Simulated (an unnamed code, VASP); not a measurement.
# ScRu3 in VASP and in the unnamed code

```
Ru Sc
1.0
     3.93844    0.00000    0.00000
     0.00000    3.93844    0.00000
     0.00000    0.00000    3.93844
Ru Sc
3 1
Direct
  0.50357 0.49425 0.99995
  0.50100 0.00221 0.50060
  0.99315 0.49689 0.48667
  0.99950 0.00144 0.00776
```

Change from the starting cell: atoms moved at random, drawn with an rms of 0.05 Å.

Alike in both runs: task single point; functional PBE; k mesh 7 × 7 × 7; occupations fermi-dirac, width 0.05 eV; no spin polarisation.

|  | VASP | unnamed code |
| --- | --- | --- |
| version | VASP 6.6.1 | unnamed code |
| potentials or method | VASP PAW PBE potentials, release 64 (Ru_pv, Sc_sv) | unnamed-code PAW |
| plane-wave cutoff (eV) | 520 | 420 |
| valence electrons in the cell | 53 | 59 |

|  | VASP | unnamed code | unnamed code less VASP |
| --- | --- | --- | --- |
| gap on the k mesh at the Fermi level (eV) | none | none | - |
| pressure (GPa) | -1.2 | -1.4 | -0.25 |
| traceless stress, the component that is largest in VASP (GPa) | 0.21 | 0.21 | -0.003 |
| rms of the force components (eV/Å) | 0.238 | 0.233 | -0.0054 |

Atom by atom the forces differ by 0.005 eV/Å (rms over components). A gap of «none» marks a metal or a gap that the smearing closes. VASP's potentials hold 53 valence electrons a cell and the unnamed code's 59, so a difference there can come from the potentials and not from the codes.

How long it took:

- unnamed code: 45 s of wall time on 2 threads of an Intel Xeon at 2.5 GHz (Skylake/Cascade Lake), started by `dft run input.yaml --threads 2 --pin off --max-ram 5120MiB --backend cpu --events-out ev --progress --plain --runs-dir out`.

Each run was timed once on a host shared with other jobs, which can slow it. A run may also have computed things that aren't shown. The unnamed code was a development build. These times show the scale of the cost.
